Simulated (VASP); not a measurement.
# Cr (Fm-3m) in VASP: notebook

The runs below take Cr through single point, with PBE.

Everything below comes from runs of VASP 6.6.1. Logs are shortened: lines on timing, memory, paths and dates and some standing lists are left out, and cuts for length are marked.

**1. The cell of the first run**

It takes space group Fm-3m (No. 225, cubic). Conventional cell: a = 3.575 Å, b = 3.575 Å, c = 3.575 Å, α = 90.00°, β = 90.00°, γ = 90.00°. Cr (site symmetry m-3m) has 12 Cr at 2.53 Å within 3.3 Å.

**2. Single point, PBE (volume scaled by 0.96)**

The input, INCAR:

```
  PREC = Accurate
  ENCUT = 520
  EDIFF = 1E-7
  ISMEAR = -1
  SIGMA = 0.1
  LREAL = F
  LASPH = T
  NELM = 100
  ALGO = Normal
  ISIF = 2
  LWAVE = F
  LCHARG = F
  GGA = PE
  NBANDS = 12
```

The input, KPOINTS:

```
Automatic mesh
0
Gamma
  17 17 17
```

The input, POSCAR:

```
Cr
1.0
    0.0000000000      1.7877482896      1.7877482896
    1.7877482896      0.0000000000      1.7877482896
    1.7877482896      1.7877482896      0.0000000000
Cr
1
Direct
    0.0000000000      0.0000000000      0.0000000000
```

Potentials or basis: VASP PAW PBE potentials, release 64 (Cr_pv).

Started as:

```
cat potpaw_PBE.64/Cr_pv/POTCAR > POTCAR
mpirun -np 1 vasp_std > vasp.out
```

OUTCAR:

```text
PREC = Accurate
   ENCUT = 520
   EDIFF = 1E-7
   ISMEAR = -1
   LREAL = F
   LASPH = T
   NELM = 100
   ISIF = 2
   GGA = PE

 ion  position               nearest neighbor table
   1  0.000  0.000  0.000-

  LATTYP: Found a face centered cubic cell.
 ALAT       =     3.5754965792

  Lattice vectors:

 A1 = (   0.0000000000,   1.7877482896,   1.7877482896)
 A2 = (   1.7877482896,   0.0000000000,   1.7877482896)
 A3 = (   1.7877482896,   1.7877482896,   0.0000000000)

Analysis of symmetry for initial positions (statically):
=====================================================================
 Subroutine PRICEL returns:
 Original cell was already a primitive cell.

 Routine SETGRP: Setting up the symmetry group for a
 face centered cubic supercell.

 Subroutine GETGRP returns: Found 48 space group operations
[... 9 lines left out ...]

 Routine SETGRP: Setting up the symmetry group for a
 face centered cubic supercell.

 Subroutine GETGRP returns: Found 48 space group operations
[... 11 lines left out ...]
                                     Primitive cell

  volume of cell :      11.4274

  direct lattice vectors                    reciprocal lattice vectors
     0.000000000  1.787748290  1.787748290    -0.279681431  0.279681431  0.279681431
     1.787748290  0.000000000  1.787748290     0.279681431 -0.279681431  0.279681431
     1.787748290  1.787748290  0.000000000     0.279681431  0.279681431 -0.279681431

  length of vectors
     2.528257877  2.528257877  2.528257877     0.484422449  0.484422449  0.484422449

  position of ions in fractional coordinates (direct lattice)
     0.000000000  0.000000000  0.000000000

  ion indices of the primitive-cell ions
   primitive index   ion index
                 1           1

----------------------------------------------------------------------------------------

 KPOINTS: Automatic mesh

Automatic generation of k-mesh.
 Grid dimensions read from file:
 generate k-points for:   17   17   17

 Generating k-lattice:

  Cartesian coordinates                     Fractional coordinates (reciprocal lattice)
    -0.016451849  0.016451849  0.016451849     0.058823529  0.000000000  0.000000000
     0.016451849 -0.016451849  0.016451849     0.000000000  0.058823529  0.000000000
     0.016451849  0.016451849 -0.016451849     0.000000000  0.000000000  0.058823529

  Length of vectors
     0.028495438  0.028495438  0.028495438

  Shift w.r.t. Gamma in fractional coordinates (k-lattice)
     0.000000000  0.000000000  0.000000000

 Subroutine IBZKPT returns following result:
 ===========================================

 Found    165 irreducible k-points:

 Following reciprocal coordinates:
            Coordinates               Weight
  0.000000  0.000000  0.000000      1.000000
  0.058824  0.000000  0.000000      8.000000
  0.117647  0.000000  0.000000      8.000000
  0.176471  0.000000  0.000000      8.000000
  0.235294  0.000000  0.000000      8.000000
  0.294118  0.000000  0.000000      8.000000
[... 16 lines left out ...]
 -0.176471  0.058824  0.000000     24.000000
 -0.117647  0.058824  0.000000     24.000000
 [... further k-points ...]
   k-points           NKPTS =    165   k-points in BZ     NKDIM =    165   number of bands    NBANDS=     12
   number of dos      NEDOS =    301   number of ions     NIONS =      1
   total plane-waves  NPLWV =   8000
   dimension x,y,z NGX =    20 NGY =   20 NGZ =   20
   dimension x,y,z NGXF=    40 NGYF=   40 NGZF=   40
   ions per type =               1
   NGX,Y,Z   is equivalent  to a cutoff of  13.15, 13.15, 13.15 a.u.
   NGXF,Y,Z  is equivalent  to a cutoff of  26.30, 26.30, 26.30 a.u.
 SYSTEM =  unknown system
   PREC   = accura    normal or accurate (medium, high low for compatibility)
   ISTART =      0    job   : 0-new  1-cont  2-samecut
   ICHARG =      2    charge: 1-file 2-atom 10-const
   ISPIN  =      1    spin polarized calculation?
   LNONCOLLINEAR =      F non collinear calculations
   LSORBIT =      F    spin-orbit coupling
   LASPH  =      T    aspherical Exc in radial PAW
   ENCUT  =  520.0 eV  38.22 Ry    6.18 a.u.   4.70  4.70  4.70*2*pi/ulx,y,z
   NELM   =    100;   NELMIN=  2; NELMDL= -5     # of ELM steps
   EDIFF  = 0.1E-06   stopping-criterion for ELM
   LREAL  =      F    real-space projection
   EDIFFG = 0.1E-05   stopping-criterion for IOM
   NSW    =      0    number of steps for IOM
   IBRION =     -1    ionic relax: 0-MD 1-quasi-New 2-CG
   NFREE  =      0    steps in history (QN), initial steepest desc. (CG)
   ISIF   =      2    stress and relaxation
   ISYM   =      2    0-nonsym 1-usesym 2-fastsym
   POTIM  = 0.5000    time-step for ionic-motion
   TEBEG  =    0.0;   TEEND  =   0.0 temperature during run
   PSTRESS=    0.0 pullay stress
   NELECT =      12.0000    total number of electrons
   NUPDOWN=      -1.0000    fix difference up-down
   EMIN   =  10.00;   EMAX   =-10.00  energy-range for DOS
   EFERMI =   0.00;   METHOD = LEGACY
   ISMEAR =    -1;   SIGMA  =   0.10  broadening in eV -4-tet -1-fermi 0-gaus
   EFERMI_NEDOS =   21; number of points for ismear=-14 and -15
   IALGO  =     38    algorithm
   IMIX   =      4    mixing-type and parameters
     AMIX     =   0.40;   BMIX     =  1.00
     AMIX_MAG =   1.60;   BMIX_MAG =  1.00
  volume/ion in A,a.u.               =      11.43        77.12
  Fermi-wavevector in a.u.,A,eV,Ry     =   1.663996  3.144496 37.672924  2.768882
  Thomas-Fermi vector in A             =   2.750616
   LORBIT       =      0    0 simple, 1 ext, 2 COOP (PROOUT), +10 PAW based schemes
   GGA     = PE    functional components
   LHFCALC =     F    Hartree Fock is set to
   AEXX    =    0.0000 exact exchange contribution
   IVDW    =     0    specifies the selected vdW correction
   LEPSILON=     F    determine dielectric tensor
   LRPA    =     F    only Hartree local field effects (RPA)
 non-spin polarized calculation
  energy-cutoff  :      520.00
  volume of cell :       11.43
 maximum number of plane-waves:       331
   NGX =  9   NGY =  9   NGZ =  9

 number of electron      12.0000004 magnetization

 Free energy of the ion-electron system (eV)
  ---------------------------------------------------
  ext. energy  EPLUGINS =         0.00000000
  ---------------------------------------------------
  free energy    TOTEN  =        -9.13913000 eV

  energy without entropy =       -9.08345229  energy(sigma->0) =       -9.11129115

 E-fermi :  10.8848     XC(G=0): -13.7201

 val. band max:       10.8834198353   @ k =   0.3529   0.1176   0.0588
 cond. band min:      10.8861107741   @ k =  -0.4706   0.1765   0.0588
 fundamental gap:      0.0026909388
 Fermi energy:        10.8848396910

 k-point     1 :       0.0000    0.0000    0.0000
  band No.  band energies     occupation
      1     -31.4233      2.00000
      2     -31.4233      2.00000
      3     -31.4233      2.00000
      4       3.2406      2.00000
      5      10.4154      1.98187
      6      10.4154      1.98187
      7      10.4154      1.98187
      8      12.2737      0.00000
      9      12.2737      0.00000
     10      18.4427      0.00000
     11      30.9212      0.00000
     12      36.7756      0.00000

 k-point     2 :       0.0588    0.0000    0.0000
  band No.  band energies     occupation
      1     -31.4568      2.00000
      2     -31.4274      2.00000
      3     -31.4274      2.00000
      4       3.3862      2.00000
      5      10.3442      1.99106
      6      10.4648      1.97046
      7      10.4648      1.97046
      8      12.2454      0.00000
      9      12.2454      0.00000
     10      18.4426      0.00000
     11      30.9901      0.00000
     12      35.5421      0.00000

 k-point     3 :       0.1176    0.0000    0.0000
  band No.  band energies     occupation
      1     -31.5523      2.00000
      2     -31.4393      2.00000
      3     -31.4393      2.00000
      4       3.8095      2.00000
      5      10.1554      1.99864
      6      10.5903      1.90012
      7      10.5903      1.90012
      8      12.1862      0.00000
      9      12.1862      0.00000
     10      18.4425      0.00000
     11      30.9832      0.00000
     12      33.5021      0.00000

 k-point     4 :       0.1765    0.0000    0.0000
  band No.  band energies     occupation
      1     -31.6956      2.00000
      2     -31.4573      2.00000
      3     -31.4573      2.00000
      4       4.4657      2.00000
      5       9.9197      1.99987
      6      10.7162      1.68750
      7      10.7162      1.68750
      8      12.1781      0.00000
      9      12.1781      0.00000
     10      18.4422      0.00000
     11      29.9374      0.00000
     12      32.3075      0.00000

 k-point     5 :       0.2353    0.0000    0.0000
  band No.  band energies     occupation
      1     -31.8658      2.00000
      2     -31.4788      2.00000
      3     -31.4788      2.00000
      4       5.2619      2.00000
      5       9.7511      1.99998
      6      10.7377      1.62647
      7      10.7377      1.62647
      8      12.3279      0.00000
      9      12.3279      0.00000
     10      18.4420      0.00000
     11      27.8712      0.00000
     12      31.8557      0.00000
[... 228 lines left out ...]
      1     -32.0906      2.00000
      2     -31.5429      2.00000
      3     -31.4993      2.00000
      4       6.3436      2.00000
      5       9.8101      1.99996
      6      10.5298      1.94419
      7      10.6561      1.81564
      8      12.5129      0.00000
      9      13.1443      0.00000
     10      18.4412      0.00000
     11      25.0440      0.00000
     12      30.8997      0.00000

 k-point    22 :      -0.2353    0.0588    0.0000
  band No.  band energies     occupation
      1     -31.9265      2.00000
      2     -31.5206      2.00000
      3     -31.4762      2.00000
      4       5.6425      2.00000
      5       9.6506      1.99999
      6      10.6794      1.77280
      7      10.7938      1.42636
      8      12.1376      0.00001
      9      12.7548      0.00000
     10      18.4418      0.00000
     11      27.2125      0.00000
     12      31.4276      0.00000

 k-point    23 :      -0.1765    0.0588    0.0000
  band No.  band energies     occupation
      1     -31.7584      2.00000
      2     -31.4954      2.00000
      3     -31.4548      2.00000
      4       4.8372      2.00000
      5       9.7714      1.99997
      6      10.7454      1.60271
      7      10.8142      1.33905
      8      11.9465      0.00005
      9      12.4671      0.00000
     10      18.4422      0.00000
     11      29.3739      0.00000
     12      31.8525      0.00000

 k-point    24 :      -0.1176    0.0588    0.0000
  band No.  band energies     occupation
      1     -31.6100      2.00000
      2     -31.4701      2.00000
      3     -31.4383      2.00000
      4       4.1268      2.00000
      5      10.0009      1.99971
      6      10.6847      1.76181
      7      10.6878      1.75535
      8      11.9861      0.00003
      9      12.3297      0.00000
     10      18.4424      0.00000
     11      30.8796      0.00000
     12      32.6501      0.00000

 [... further k-points ...]
[... 5 lines left out ...]
  --------------------------------------------------------------------------------------
  -------------------------------------------------------------------------------------
  Total        0.7078079      0.7078079      0.7078079     -0.0000000      0.0000000     -0.0000000
  in kB       99.2377414     99.2377414     99.2377414     -0.0000000      0.0000000     -0.0000000
  external PRESSURE =      99.2377414 kB  Pullay stress =       0.0000000 kB

 VOLUME and BASIS-vectors are now :
 -----------------------------------------------------------------------------
  energy-cutoff  :      520.00
  volume of cell :       11.43
      direct lattice vectors                 reciprocal lattice vectors
     0.000000000  1.787748290  1.787748290    -0.279681431  0.279681431  0.279681431
     1.787748290  0.000000000  1.787748290     0.279681431 -0.279681431  0.279681431
     1.787748290  1.787748290  0.000000000     0.279681431  0.279681431 -0.279681431

 POSITION                                       TOTAL-FORCE (eV/Angst)
 -----------------------------------------------------------------------------------
      0.00000      0.00000      0.00000         0.000000      0.000000      0.000000
 -----------------------------------------------------------------------------------
    total drift:                                0.000000      0.000000      0.000000

  FREE ENERGIE OF THE ION-ELECTRON SYSTEM (eV)
  ---------------------------------------------------
  free  energy   TOTEN  =        -9.1391300038 eV

  energy  without entropy=       -9.0834522893  energy(sigma->0) =       -9.11129115
```

Wall time 16 s (1 thread of Intel Xeon 6975P-C, shared host); peak memory 0.14 GiB.

Results:

- Free energy: -9.1391 eV
- Pressure: 9.9 GPa
- Band gap on the k mesh: zero (band 6 reaches 13.50 eV, above the bottom of band 7 at 10.42 eV)

Levels at points of the mesh, in eV from the Fermi level:
| k point | band 2 | band 3 | band 4 | band 5 | band 6 | band 7 | band 8 | band 9 | band 10 | band 11 |
| --- | --- | --- | --- | --- | --- | --- | --- | --- | --- | --- |
| (0.00, 0.00, 0.00) | -42.31 | -42.31 | -7.64 | -0.47 | -0.47 | -0.47 | 1.39 | 1.39 | 7.56 | 20.04 |

Caveat: the cell differs from its parent crystal (volume scaled by 0.96); the run has no spin polarisation. Spin polarisation is off, so any magnetic state and its effect on volume and gap are missing.

**3. Single point, PBE**

This run uses another cell than the first one, of 11.90 Å³/atom, 1.042 times its volume.

The input, INCAR:

```
PREC = Accurate
ENCUT = 520
EDIFF = 1E-7
ISMEAR = -1
SIGMA = 0.1
LREAL = F
LASPH = T
NELM = 100
ALGO = Normal
ISIF = 2
LWAVE = F
LCHARG = T
GGA = PE
LELF = T
LVHAR = T
NBANDS = 12
```

The input, KPOINTS:

```
regular mesh
0
Gamma
  17 17 17
```

The input, POSCAR:

```
Cr
1.0
    0.0000000000      1.8122410358      1.8122410358
    1.8122410358      0.0000000000      1.8122410358
    1.8122410358      1.8122410358      0.0000000000
Cr
1
Direct
    0.0000000000      0.0000000000      0.0000000000
```

Potentials or basis: VASP PAW PBE potentials, release 64 (Cr_pv).

Started as:

```
cat potpaw_PBE.64/Cr_pv/POTCAR > POTCAR
mpirun -np 1 vasp_std > vasp.out
```

OUTCAR:

```text
PREC = Accurate
   ENCUT = 520
   EDIFF = 1E-7
   ISMEAR = -1
   LREAL = F
   LASPH = T
   NELM = 100
   ISIF = 2
   GGA = PE

 ion  position               nearest neighbor table
   1  0.000  0.000  0.000-

  LATTYP: Found a face centered cubic cell.
 ALAT       =     3.6244820716

  Lattice vectors:

 A1 = (   0.0000000000,   1.8122410358,   1.8122410358)
 A2 = (   1.8122410358,   0.0000000000,   1.8122410358)
 A3 = (   1.8122410358,   1.8122410358,   0.0000000000)

[... 536 lines left out ...]
     12      31.6456      0.00000

 [... further k-points ...]

------------------------ aborting loop because EDIFF is reached ----------------------------------------

  FORCE on cell =-STRESS in cart. coord.  units (eV):
  Direction    XX          YY          ZZ          XY          YZ          ZX
  --------------------------------------------------------------------------------------
  -------------------------------------------------------------------------------------
  Total       -0.0383202     -0.0383202     -0.0383202     -0.0000000     -0.0000000      0.0000000
  in kB       -5.1577496     -5.1577496     -5.1577496     -0.0000000     -0.0000000      0.0000000
  external PRESSURE =      -5.1577496 kB  Pullay stress =       0.0000000 kB

 VOLUME and BASIS-vectors are now :
 -----------------------------------------------------------------------------
  energy-cutoff  :      520.00
  volume of cell :       11.90
      direct lattice vectors                 reciprocal lattice vectors
     0.000000000  1.812241036  1.812241036    -0.275901489  0.275901489  0.275901489
     1.812241036  0.000000000  1.812241036     0.275901489 -0.275901489  0.275901489
     1.812241036  1.812241036  0.000000000     0.275901489  0.275901489 -0.275901489

 POSITION                                       TOTAL-FORCE (eV/Angst)
 -----------------------------------------------------------------------------------
      0.00000      0.00000      0.00000        -0.000000      0.000000      0.000000
 -----------------------------------------------------------------------------------
    total drift:                                0.000000      0.000000      0.000000

  FREE ENERGIE OF THE ION-ELECTRON SYSTEM (eV)
  ---------------------------------------------------
  free  energy   TOTEN  =        -9.1527818925 eV

  energy  without entropy=       -9.0941461463  energy(sigma->0) =       -9.12346402
```

OSZICAR:

```text
N       E                     dE             d eps       ncg     rms          rms(c)
DAV:   1     0.819763715066E+02    0.81976E+02   -0.71101E+03  3964   0.119E+03
DAV:   2    -0.952970570057E+01   -0.91506E+02   -0.88529E+02  4016   0.299E+02
DAV:   3    -0.107551834450E+02   -0.12255E+01   -0.12125E+01  4484   0.413E+01
DAV:   4    -0.107618881628E+02   -0.67047E-02   -0.67042E-02  4300   0.305E+00
DAV:   5    -0.107619685079E+02   -0.80345E-04   -0.80345E-04  4424   0.310E-01    0.122E+01
DAV:   6    -0.918332630793E+01    0.15786E+01   -0.40666E+00  4196   0.354E+01    0.185E+00
DAV:   7    -0.916299302815E+01    0.20333E-01   -0.84594E-02  4052   0.431E+00    0.913E-01
DAV:   8    -0.915301693416E+01    0.99761E-02   -0.32918E-03  4352   0.877E-01    0.168E-01
DAV:   9    -0.915278345135E+01    0.23348E-03   -0.73815E-04  4056   0.447E-01    0.410E-02
DAV:  10    -0.915278554969E+01   -0.20983E-05   -0.14524E-05  4352   0.451E-02    0.531E-03
DAV:  11    -0.915278191828E+01    0.36314E-05   -0.66232E-07  4292   0.133E-02    0.863E-04
DAV:  12    -0.915278189254E+01    0.25735E-07   -0.46534E-09  2076   0.900E-04
   1 F= -.91527819E+01 E0= -.91234640E+01  d E =-.586357E-01
```

stdout:

```text
POSCAR found type information on POSCAR Cr
 POSCAR found :  1 types and       1 ions
 scaLAPACK will be used
 LDA part: xc-table for (Slater+PW92), standard interpolation
 POSCAR, INCAR and KPOINTS ok, starting setup
 FFT: planning ... GRIDC
 FFT: planning ... GRID_SOFT
 FFT: planning ... GRID
 WAVECAR not read
 entering main loop
```

Wall time 15 s (1 thread of Intel Xeon 6975P-C, shared host); peak memory 0.14 GiB.

Results:

| Item | Value |
| --- | --- |
| Free energy | -9.1528 eV |
| Pressure | -0.5 GPa |
| Band gap on the k mesh | zero (band 6 reaches 12.79 eV, above the bottom of band 7 at 9.88 eV) |

Levels at points of the mesh, in eV from the Fermi level:
| k point | band 3 | band 4 | band 5 | band 6 | band 7 | band 8 | band 9 | band 10 |
| --- | --- | --- | --- | --- | --- | --- | --- | --- |
| (0.00, 0.00, 0.00) | -42.38 | -7.51 | -0.44 | -0.44 | -0.44 | 1.31 | 1.31 | 7.51 |

Caveat: the run has no spin polarisation. Spin polarisation is off, so any magnetic state and its effect on volume and gap are missing.

**4. Single point, PBE (volume scaled by 1.04)**

The input, INCAR:

```
SYSTEM = Cr
PREC     = Accurate       ! precision mode
ENCUT    = 520            ! plane-wave cutoff, eV
EDIFF    = 1E-6           ! SCF threshold, eV
ISMEAR   = -1             ! smearing method
SIGMA    = 0.1            ! smearing width, eV
LREAL    = .FALSE.        ! projectors in reciprocal space
LASPH    = .TRUE.         ! aspherical terms in the spheres
NELM     = 80             ! most SCF steps
ALGO     = Normal         ! electronic algorithm
ISIF     = 2              ! what is computed and relaxed
LWAVE    = .FALSE.        ! write WAVECAR
LCHARG   = .TRUE.         ! write CHGCAR
GGA      = PE             ! functional
LELF     = .TRUE.         ! ELF
LVHAR    = .TRUE.       
NBANDS   = 12             ! bands
```

The input, KPOINTS:

```
regular mesh
0
G
  17 17 17
  0 0 0
```

The input, POSCAR:

```
Cr
1.0
    0.0000000000      1.8360890474      1.8360890474
    1.8360890474      0.0000000000      1.8360890474
    1.8360890474      1.8360890474      0.0000000000
Cr
1
Direct
    0.0000000000      0.0000000000      0.0000000000
```

Started as:

```
cat potpaw_PBE.64/Cr_pv/POTCAR > POTCAR
mpirun -np 1 vasp_std > vasp.out
```

Wall time 18 s (1 thread of Intel Xeon 6975P-C, shared host); peak memory 0.14 GiB.

The run converged. Its results:

| Quantity | Value |
| --- | --- |
| Free energy | -9.1385 eV |
| Pressure | -9.0 GPa |
| Band gap on the k mesh | zero (band 6 reaches 12.13 eV, above the bottom of band 7 at 9.38 eV) |

Levels at points of the mesh, in eV from the Fermi level:
```
           k point  band 3  band 4  band 5  band 6  band 7  band 8  band 9  band 10
(0.00, 0.00, 0.00)  -42.45   -7.38   -0.41   -0.41   -0.41    1.24    1.24     7.47
```

Caveat: the cell differs from its parent crystal (volume scaled by 1.04); the run has no spin polarisation.

(Continued in part 2 of 2.)
